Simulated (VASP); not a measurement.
Crystal: BeI2.

```
Be I
1.0
     3.83307    0.00000    0.00000
    -1.91654    3.31954    0.00000
     0.00000    0.00000    6.65761
Be I
1 2
Direct
  0.00000 0.00000 0.00000
  0.33333 0.66667 0.22758
  0.66667 0.33333 0.77242
```

Base run:

```yaml
Program: VASP 6.6.1
Functional: PBE
Potentials_or_basis: VASP PAW PBE potentials, release 64 (Be, I)
Cutoff: 520 eV
k_mesh: 6 × 6 × 4
Occupations: gaussian, width 0.01 eV
Spin: no spin polarisation
```

Its results: band gap on the k mesh 2.44 eV (least direct gap 2.98 eV); pressure 0.7 GPa; largest force 0.096 eV/Å.

The run is repeated on the same cell with these changes: functional from PBE to r2SCAN; further incar settings from ALGO = Normal; EDIFF = 1e-06; NBANDS = 15 to ALGO = Normal; EDIFF = 1e-07; NBANDS = 15. What comes out?

Band gap on the k mesh 2.84 eV (least direct gap 3.39 eV); pressure 0.8 GPa; largest force 0.039 eV/Å.

Caveats: spin-orbit coupling is left out, which moves the levels of the heavy elements; this functional lacks dispersion, which binds layers or chains, so the pressure and a relaxed spacing across them are unreliable (at least some runs); the PAW data sets were made with another functional, which shifts forces and pressure a little (at least some runs).

A k mesh can miss the band edges.

Wall-clock times with 3 atoms in the input: PBE single point, 12 s; r2SCAN single point, 73 s. They ran on one MPI rank of AMD EPYC 9R45 (Zen 5). Launch command: `mpirun -np 1 vasp_std > vasp.out`. This isn't a like-for-like benchmark. The hosts were shared with other jobs.
